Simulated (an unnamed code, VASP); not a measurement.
In3H: VASP beside the unnamed code

Contents of INCAR:

```
SYSTEM = In3H
  PREC = Accurate
  ENCUT = 500
  EDIFF = 1E-6
  ISMEAR = -1
  SIGMA = 0.1
  LREAL = .False.
  LASPH = .True.
  NELM = 120
  ALGO = Normal
  ISIF = 2
  LWAVE = .False.
  LCHARG = .False.
  GGA = PE
  NBANDS = 28
  GGA_COMPAT = .False.
```

KPOINTS

```
regular mesh
0
Gamma
  4 4 4
  0 0 0
```

File POSCAR:

```
In3H
1.0
    4.3451760000      0.0000000000      0.0000000000
    0.0000000000      4.3451760000      0.0000000000
    0.0000000000      0.0000000000      4.3451760000
In H
3 1
Direct
    0.0000000000      0.5000000000      0.5000000000
    0.5000000000      0.0000000000      0.5000000000
    0.5000000000      0.5000000000      0.0000000000
    0.0000000000      0.0000000000      0.0000000000
```

Input for the unnamed code:

```yaml
crystal:
  lattice:
    - [4.345176, 0.0, 0.0]
    - [0.0, 4.345176, 0.0]
    - [0.0, 0.0, 4.345176]
  atoms:
    - { symbol: In, position: [0.0, 0.5, 0.5] }
    - { symbol: In, position: [0.5, 0.0, 0.5] }
    - { symbol: In, position: [0.5, 0.5, 0.0] }
    - { symbol: H, position: [0.0, 0.0, 0.0] }
  symmetry: { tolerance: 0.0003 }
kpoints:
  mp_grid: { grid: [4, 4, 4], shift: [0, 0, 0] }
magnetization:
  spin_polarized: false
scf:
  occupations: { method: fermi_dirac }
  initial_density: { chi_scale: 0.1 }
hamiltonian:
  pseudopotentials: { kind: paw }
  xc: pbe
basis:
  ecutwfc: 420
output:
  forces: true
  stress: true
  eigenvalues: true
  write_density: true
  write_potential: true
  elf: true
  volumetric_format: npy
```

Alike in both runs: task single point; functional PBE; k mesh 4 × 4 × 4; no spin polarisation.

|  | VASP | unnamed code |
| --- | --- | --- |
| version | VASP 6.6.1 | unnamed code |
| potentials or method | VASP PAW PBE potentials, release 64 (In_d, H) | PAW plane waves |
| plane-wave cutoff (eV) | 500 | 420 |
| occupations | fermi-dirac, width 0.1 eV | fermi-dirac |
| valence electrons in the cell | 40 | 40 |

```tsv
	VASP	unnamed code	unnamed code less VASP
gap on the k mesh at the Fermi level (eV)	none	none	-
pressure (GPa)	5.5	5.5	+0.02
```

A gap of «none» marks a metal or a gap that the smearing closes.

The k mesh is coarse, so the values compare programs but aren't converged.

How long it took:

- unnamed code: 1.6 s of wall time on 1 thread of an Arm Neoverse V2, started by `dft run input.yaml --threads 1 --pin off --max-ram 2560MiB --backend cpu --events-out ev --progress --plain --runs-dir out`.

Each time is that of a single run on a shared host, so it is rough. A time includes anything else that the run computed. The unnamed code was a development build.
